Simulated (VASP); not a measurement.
# Na (P6/mmm) in VASP: further runs, part 2 of 3

VASP 6.6.1. Earlier steps stand in the parts before.

## (5) Single point, BLYP (42.24 Å³/atom)

This run uses another cell than the first one, of 42.24 Å³/atom.

INCAR reads:

```
PREC = Accurate
ENCUT = 520
EDIFF = 1E-6
ISMEAR = -1
SIGMA = 0.1
LREAL = False
LASPH = True
NELM = 60
ALGO = Normal
ISIF = 2
LWAVE = False
LCHARG = False
GGA = B5
ALDAX = 1.0
AGGAX = 1.0
AGGAC = 1.0
ALDAC = 0.0
NBANDS = 18
```

KPOINTS reads:

```
regular mesh
0
Gamma
  7 7 10
```

POSCAR reads:

```
Na
1.0
    6.2683433466      0.0000000000      0.0000000000
   -3.1341716733      5.4285445778      0.0000000000
    0.0000000000      0.0000000000      3.7242966962
Na
3
Direct
    1.0000000000      0.0000000000      0.0000000000
    0.3333333333      0.6666666667      0.5000000000
    0.6666666667      0.3333333333      0.5000000000
```

Potentials or basis: VASP PAW PBE potentials, release 64 (Na_pv).

The run is started by

```console
> cat potpaw_PBE.64/Na_pv/POTCAR > POTCAR
> mpirun -np 1 vasp_std > vasp.out
```

OUTCAR:

```text
PREC = Accurate
   ENCUT = 520
   EDIFF = 1E-6
   ISMEAR = -1
   LREAL = False
   LASPH = True
   NELM = 60
   ISIF = 2
   GGA = B5

 ion  position               nearest neighbor table
   1  0.000  0.000  0.000-
   2  0.333  0.667  0.500-
   3  0.667  0.333  0.500-

  LATTYP: Found a hexagonal cell.
 ALAT       =     6.2683433466
 C/A-ratio  =     0.5941436980

  Lattice vectors:

 A1 = (   6.2683433466,   0.0000000000,   0.0000000000)
 A2 = (  -3.1341716733,   5.4285445778,   0.0000000000)
 A3 = (   0.0000000000,   0.0000000000,   3.7242966962)

Analysis of symmetry for initial positions (statically):
=====================================================================
 Subroutine PRICEL returns:
 Original cell was already a primitive cell.

 Routine SETGRP: Setting up the symmetry group for a
 hexagonal supercell.

 Subroutine GETGRP returns: Found 24 space group operations
 (whereof 24 operations were pure point group operations)
 out of a pool of 24 trial point group operations.

The static configuration has the point symmetry D_6h.

Analysis of symmetry for dynamics (positions and initial velocities):
=====================================================================
 Subroutine PRICEL returns:
 Original cell was already a primitive cell.

 Routine SETGRP: Setting up the symmetry group for a
 hexagonal supercell.

 Subroutine GETGRP returns: Found 24 space group operations
 (whereof 24 operations were pure point group operations)
 out of a pool of 24 trial point group operations.

The dynamic configuration has the point symmetry D_6h.

 Subroutine INISYM returns: Found 24 space group operations
 (whereof 24 operations are pure point group operations),
 and found     1 'primitive' translations

----------------------------------------------------------------------------------------

                                     Primitive cell

  volume of cell :     126.7303

  direct lattice vectors                    reciprocal lattice vectors
     6.268343347  0.000000000  0.000000000     0.159531785  0.092105719  0.000000000
    -3.134171673  5.428544578  0.000000000     0.000000000  0.184211437  0.000000000
     0.000000000  0.000000000  3.724296696     0.000000000  0.000000000  0.268507072

  length of vectors
     6.268343347  6.268343347  3.724296696     0.184211437  0.184211437  0.268507072

  position of ions in fractional coordinates (direct lattice)
     0.000000000  0.000000000  0.000000000
     0.333333333  0.666666667  0.500000000
     0.666666667  0.333333333  0.500000000

  ion indices of the primitive-cell ions
   primitive index   ion index
                 1           1
                 2           2
                 3           3

----------------------------------------------------------------------------------------

 KPOINTS: regular mesh

Automatic generation of k-mesh.
 Grid dimensions read from file:
 generate k-points for:    7    7   10

 Generating k-lattice:

  Cartesian coordinates                     Fractional coordinates (reciprocal lattice)
     0.022790255  0.013157960  0.000000000     0.142857143 -0.000000000  0.000000000
     0.000000000  0.026315920  0.000000000     0.000000000  0.142857143  0.000000000
     0.000000000  0.000000000  0.026850707     0.000000000  0.000000000  0.100000000

  Length of vectors
     0.026315920  0.026315920  0.026850707

  Shift w.r.t. Gamma in fractional coordinates (k-lattice)
     0.000000000  0.000000000  0.000000000

 Subroutine IBZKPT returns following result:
 ===========================================

 Found     48 irreducible k-points:

 Following reciprocal coordinates:
            Coordinates               Weight
  0.000000  0.000000  0.000000      1.000000
  0.142857  0.000000  0.000000      6.000000
  0.285714  0.000000  0.000000      6.000000
  0.428571  0.000000  0.000000      6.000000
  0.142857  0.142857  0.000000      6.000000
  0.285714  0.142857  0.000000     12.000000
[... 16 lines left out ...]
  0.428571  0.142857  0.200000     12.000000
  0.285714  0.285714  0.200000     12.000000
 [... further k-points ...]
   k-points           NKPTS =     48   k-points in BZ     NKDIM =     48   number of bands    NBANDS=     18
   number of dos      NEDOS =    301   number of ions     NIONS =      3
   total plane-waves  NPLWV =  64512
   dimension x,y,z NGX =    48 NGY =   48 NGZ =   28
   dimension x,y,z NGXF=    96 NGYF=   96 NGZF=   56
   ions per type =               3
   NGX,Y,Z   is equivalent  to a cutoff of  12.73, 12.73, 12.50 a.u.
   NGXF,Y,Z  is equivalent  to a cutoff of  25.46, 25.46, 25.00 a.u.
 SYSTEM =  unknown system
   PREC   = accura    normal or accurate (medium, high low for compatibility)
   ISTART =      0    job   : 0-new  1-cont  2-samecut
   ICHARG =      2    charge: 1-file 2-atom 10-const
   ISPIN  =      1    spin polarized calculation?
   LNONCOLLINEAR =      F non collinear calculations
   LSORBIT =      F    spin-orbit coupling
   LASPH  =      T    aspherical Exc in radial PAW
   ENCUT  =  520.0 eV  38.22 Ry    6.18 a.u.  11.65 11.65  6.92*2*pi/ulx,y,z
   NELM   =     60;   NELMIN=  2; NELMDL= -5     # of ELM steps
   EDIFF  = 0.1E-05   stopping-criterion for ELM
   LREAL  =      F    real-space projection
   EDIFFG = 0.1E-04   stopping-criterion for IOM
   NSW    =      0    number of steps for IOM
   IBRION =     -1    ionic relax: 0-MD 1-quasi-New 2-CG
   NFREE  =      0    steps in history (QN), initial steepest desc. (CG)
   ISIF   =      2    stress and relaxation
   ISYM   =      2    0-nonsym 1-usesym 2-fastsym
   POTIM  = 0.5000    time-step for ionic-motion
   TEBEG  =    0.0;   TEEND  =   0.0 temperature during run
   PSTRESS=    0.0 pullay stress
   NELECT =      21.0000    total number of electrons
   NUPDOWN=      -1.0000    fix difference up-down
   EMIN   =  10.00;   EMAX   =-10.00  energy-range for DOS
   EFERMI =   0.00;   METHOD = LEGACY
   ISMEAR =    -1;   SIGMA  =   0.10  broadening in eV -4-tet -1-fermi 0-gaus
   EFERMI_NEDOS =   21; number of points for ismear=-14 and -15
   IALGO  =     38    algorithm
   IMIX   =      4    mixing-type and parameters
     AMIX     =   0.40;   BMIX     =  1.00
     AMIX_MAG =   1.60;   BMIX_MAG =  1.00
  volume/ion in A,a.u.               =      42.24       285.07
  Fermi-wavevector in a.u.,A,eV,Ry     =   0.899196  1.699234 11.001041  0.808554
  Thomas-Fermi vector in A             =   2.022000
   LORBIT       =      0    0 simple, 1 ext, 2 COOP (PROOUT), +10 PAW based schemes
   GGA     = B5    functional components
   LHFCALC =     F    Hartree Fock is set to
   AEXX    =    0.0000 exact exchange contribution
   IVDW    =     0    specifies the selected vdW correction
   LEPSILON=     F    determine dielectric tensor
   LRPA    =     F    only Hartree local field effects (RPA)
 non-spin polarized calculation
  energy-cutoff  :      520.00
  volume of cell :      126.73
 maximum number of plane-waves:      3440
 NGX is ok and might be reduce to    48

 number of electron      21.0000013 magnetization

 Free energy of the ion-electron system (eV)
  ---------------------------------------------------
  ext. energy  EPLUGINS =         0.00000000
  ---------------------------------------------------
  free energy    TOTEN  =        -2.76466165 eV

  energy without entropy =       -2.70720789  energy(sigma->0) =       -2.73593477

 E-fermi :   0.4006     XC(G=0):  -5.7842

 val. band max:        0.3740569139   @ k =   0.2857   0.2857   0.4000
 cond. band min:       0.4164087043   @ k =   0.2857   0.1429   0.1000
 fundamental gap:      0.0423517904
 Fermi energy:         0.4005747786

 k-point     1 :       0.0000    0.0000    0.0000
  band No.  band energies     occupation
      1     -25.0332      2.00000
      2     -25.0332      2.00000
      3     -25.0193      2.00000
      4     -25.0171      2.00000
      5     -25.0171      2.00000
      6     -25.0159      2.00000
[... 10 lines left out ...]
     17       7.8501      0.00000
     18       8.0620      0.00000
[... 463 lines left out ...]
 k-point    24 :       0.2857    0.2857    0.2000
  band No.  band energies     occupation
      1     -25.0345      2.00000
      2     -25.0264      2.00000
      3     -25.0245      2.00000
      4     -25.0236      2.00000
      5     -25.0225      2.00000
      6     -25.0139      2.00000
[... 10 lines left out ...]
     17       6.0736      0.00000
     18       6.1661      0.00000

 [... further k-points ...]

------------------------ aborting loop because EDIFF is reached ----------------------------------------

  FORCE on cell =-STRESS in cart. coord.  units (eV):
  Direction    XX          YY          ZZ          XY          YZ          ZX
  --------------------------------------------------------------------------------------
  -------------------------------------------------------------------------------------
  Total       -0.5563914     -0.5563914     -0.4154921      0.0000000      0.0000000     -0.0000000
  in kB       -7.0341317     -7.0341317     -5.2528240      0.0000000      0.0000000     -0.0000000
  external PRESSURE =      -6.4403625 kB  Pullay stress =       0.0000000 kB

 VOLUME and BASIS-vectors are now :
 -----------------------------------------------------------------------------
  energy-cutoff  :      520.00
  volume of cell :      126.73
      direct lattice vectors                 reciprocal lattice vectors
     6.268343347  0.000000000  0.000000000     0.159531785  0.092105719  0.000000000
    -3.134171673  5.428544578  0.000000000     0.000000000  0.184211437  0.000000000
     0.000000000  0.000000000  3.724296696     0.000000000  0.000000000  0.268507072

 POSITION                                       TOTAL-FORCE (eV/Angst)
 -----------------------------------------------------------------------------------
      0.00000      0.00000      0.00000        -0.000000      0.000000      0.000000
     -0.00000      3.61903      1.86215         0.000000     -0.000000     -0.000000
      3.13417      1.80951      1.86215        -0.000000      0.000000      0.000000
 -----------------------------------------------------------------------------------
    total drift:                               -0.000000      0.000000     -0.000000

  FREE ENERGIE OF THE ION-ELECTRON SYSTEM (eV)
  ---------------------------------------------------
  free  energy   TOTEN  =        -2.7646616511 eV

  energy  without entropy=       -2.7072078901  energy(sigma->0) =       -2.73593477
```

stdout:

```text
POSCAR found type information on POSCAR Na
 POSCAR found :  1 types and       3 ions
 scaLAPACK will be used
 -----------------------------------------------------------------------------
|                                                                             |
|                                                                             |
|     You enforced a specific xc type in the INCAR file but a different       |
|     I HOPE YOU KNOW WHAT YOU ARE DOING!                                     |
|                                                                             |
 -----------------------------------------------------------------------------

 LDA part: xc-table for (Slater(with rela. corr.)+VWN5), standard interpolation
 POSCAR, INCAR and KPOINTS ok, starting setup
 FFT: planning ... GRIDC
 FFT: planning ... GRID_SOFT
 FFT: planning ... GRID
 WAVECAR not read
 entering main loop
```

Wall time 48 s (1 thread of Intel Xeon 8481C, shared host); peak memory 0.27 GiB.

Results:

```
Free energy            : -2.7647 eV
Pressure               : -0.6 GPa
Band gap on the k mesh : zero (an odd number of electrons rules out a gap without spin polarisation)
```

Levels at points of the mesh, in eV from the Fermi level:
| k point | band 7 | band 8 | band 9 | band 10 | band 11 | band 12 | band 13 | band 14 |
| --- | --- | --- | --- | --- | --- | --- | --- | --- |
| (0.00, 0.00, 0.00) | -25.39 | -25.39 | -25.38 | -3.03 | 1.90 | 1.90 | 1.91 | 1.91 |
| (0.00, 0.00, 0.50) | -25.40 | -25.39 | -25.39 | -0.39 | -0.20 | 4.27 | 4.27 | 4.27 |

Caveat: the PAW data sets were made with another functional, which shifts forces and pressure a little.

## (6) Single point, BLYP

INCAR reads:

```
SYSTEM = Na
AGGAC = 1.0
AGGAX = 1.0
ALDAC = 0.0
ALDAX = 1.0
ALGO = Normal
EDIFF = 1E-7
ENCUT = 520
GGA = B5
ISIF = 2
ISMEAR = -1
LASPH = .True.
LCHARG = .False.
LREAL = .False.
LWAVE = .False.
NBANDS = 18
NELM = 100
PREC = Accurate
SIGMA = 0.1
```

KPOINTS reads:

```
k-points
0
Gamma
  8 8 12
  0 0 0
```

POSCAR reads:

```
Na
1.0
    6.0359657841      0.0000000000      0.0000000000
   -3.0179828921      5.2272997054      0.0000000000
    0.0000000000      0.0000000000      3.5862310319
Na
3
Direct
    1.0000000000      0.0000000000      0.0000000000
    0.3333333333      0.6666666667      0.5000000000
    0.6666666667      0.3333333333      0.5000000000
```

Potentials or basis: VASP PAW PBE potentials, release 64 (Na_pv).

The run is started by

```console
> cat potpaw_PBE.64/Na_pv/POTCAR > POTCAR
> mpirun -np 1 vasp_std > vasp.out
```

Run time: 68 s. Hardware: 1 thread of Intel Xeon 8481C, shared host; peak memory 0.29 GiB.

Results (log left out):

```yaml
Free_energy: -2.7984 eV
Pressure: 0.0 GPa
Band_gap_on_the_k_mesh: zero (an odd number of electrons rules out a gap without spin polarisation)
```

Stress tensor (GPa, compression positive):
```
-0.10  0.00  0.00
 0.00 -0.10  0.00
 0.00  0.00  0.15
```

Levels at points of the mesh, in eV from the Fermi level:
| k point | band 6 | band 7 | band 8 | band 9 | band 10 | band 11 | band 12 | band 13 | band 14 | band 15 |
| --- | --- | --- | --- | --- | --- | --- | --- | --- | --- | --- |
| (0.00, 0.00, 0.00) | -25.34 | -25.29 | -25.29 | -25.28 | -3.25 | 1.99 | 1.99 | 2.00 | 2.00 | 2.68 |
| (0.50, 0.00, 0.00) | -25.34 | -25.29 | -25.29 | -25.28 | -1.85 | -1.85 | 0.73 | 1.03 | 5.81 | 5.85 |
| (0.00, 0.00, 0.50) | -25.34 | -25.31 | -25.29 | -25.29 | -0.38 | -0.24 | 4.50 | 4.50 | 4.63 | 4.63 |
| (0.50, 0.00, 0.50) | -25.34 | -25.31 | -25.29 | -25.29 | 0.87 | 0.98 | 1.11 | 1.19 | 3.31 | 3.55 |

Caveat: the PAW data sets were made with another functional, which shifts forces and pressure a little.

(Continued in part 3 of 3.)

The gap in the log of VASP goes by the Fermi energy; the results here count the filled bands.